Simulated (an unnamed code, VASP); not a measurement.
# AgI: VASP beside the unnamed code

```
Ag I
1.0
     4.55910    0.00000    0.00000
    -2.27955    3.94830    0.00000
     0.00000    0.00000    7.45393
Ag I
2 2
Cartesian
  2.2795 1.3161 4.6777
  0.0000 2.6322 0.9508
  2.2795 1.3161 0.0182
  0.0000 2.6322 3.7452
```

Alike in both runs: functional PBEsol; k mesh 8 × 8 × 4; occupations fermi-dirac, width 0.08 eV; no spin polarisation.

The unnamed code relaxed the structure, and its values are those at the end. VASP's run is a single point on that final structure, the one shown.

```csv
,VASP,unnamed code
version,VASP 6.6.1,unnamed code
potentials or method,"VASP PAW PBE potentials, release 64 (Ag, I)","PAW with the unnamed code's default frozen-core files, scalar-relativistic"
plane-wave cutoff (eV),500,420
valence electrons in the cell,36,72
```

|  | VASP | unnamed code | unnamed code less VASP |
| --- | --- | --- | --- |
| pressure (GPa) | 0.0 | 0.0 | +0.04 |

VASP's potentials were made for PBE, not for PBEsol. VASP's potentials hold 36 valence electrons a cell and the unnamed code's 72, so a difference there can come from the potentials and not from the codes.

Spin-orbit coupling is off throughout.

How long it took:

- unnamed code: 84 s of wall time on 1 thread of an Arm Neoverse V1, started by `dft run input.yaml --threads 1 --pin off --max-ram 3072MiB --backend cpu --events-out ev --progress --plain --runs-dir out`.

Each run was timed once on a shared host, so it is rough. The unnamed code's time covers its whole relaxation, of 5 steps. The unnamed code was a development build.
